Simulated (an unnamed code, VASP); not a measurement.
# Two plane-wave programs on NaFeCl3

```
Na Fe Cl
1.0
     4.89032    0.00000    0.00000
     0.00000    4.89032    0.00000
     0.00000    0.00000    4.89032
Na Fe Cl
1 1 3
Cartesian
  2.4452 2.4452 2.4452
  0.0000 0.0000 0.0000
  2.4452 0.0000 0.0000
  0.0000 2.4452 0.0000
  0.0000 0.0000 2.4452
```

Alike in both runs: functional PBE; k mesh 8 × 8 × 8; occupations gaussian, width 0.1 eV; collinear spin.

The unnamed code relaxed the structure, and its values are those at the end. VASP's run is a single point on that final structure, the one shown.

```csv
,VASP,unnamed code
version,VASP 6.6.1,unnamed code
potentials or method,"VASP PAW PBE potentials, release 64 (Na_pv, Fe, Cl)","scalar-relativistic, plane waves, PAW"
plane-wave cutoff (eV),520,420
valence electrons in the cell,36,46
```

The unnamed code gave:

* gap on the k mesh at the Fermi level (eV): none
* pressure (GPa): 0.0
* net moment per atom (μB): 0.80
* size of the moment on the site where the two differ most (μB): 3.48

Task: Estimate VASP's values.

Result: gap on the k mesh at the Fermi level (eV): none; pressure (GPa): 0.0; net moment per atom (μB): 0.80; size of the moment on the site where the two differ most (μB): 3.54.

Site moments also hang on the region over which each program counts them. A gap of «none» marks a metal or a gap that the smearing closes. With one functional, cell and mesh, what is left measures potentials, basis and numerics. VASP's potentials hold 36 valence electrons a cell and the unnamed code's 46, so a difference there can come from the potentials and not from the codes.

Time and hardware:

- unnamed code: 82 s of wall time on 1 thread of an AMD EPYC 7R43 (Zen 3), started by `dft run input.yaml --threads 1 --pin off --max-ram 2048MiB --backend cpu --events-out ev --progress --plain --runs-dir out`.

Each run was timed once on a host shared with other jobs, which can slow it. The unnamed code's time covers its whole relaxation, of 5 steps. The unnamed code was a development build.
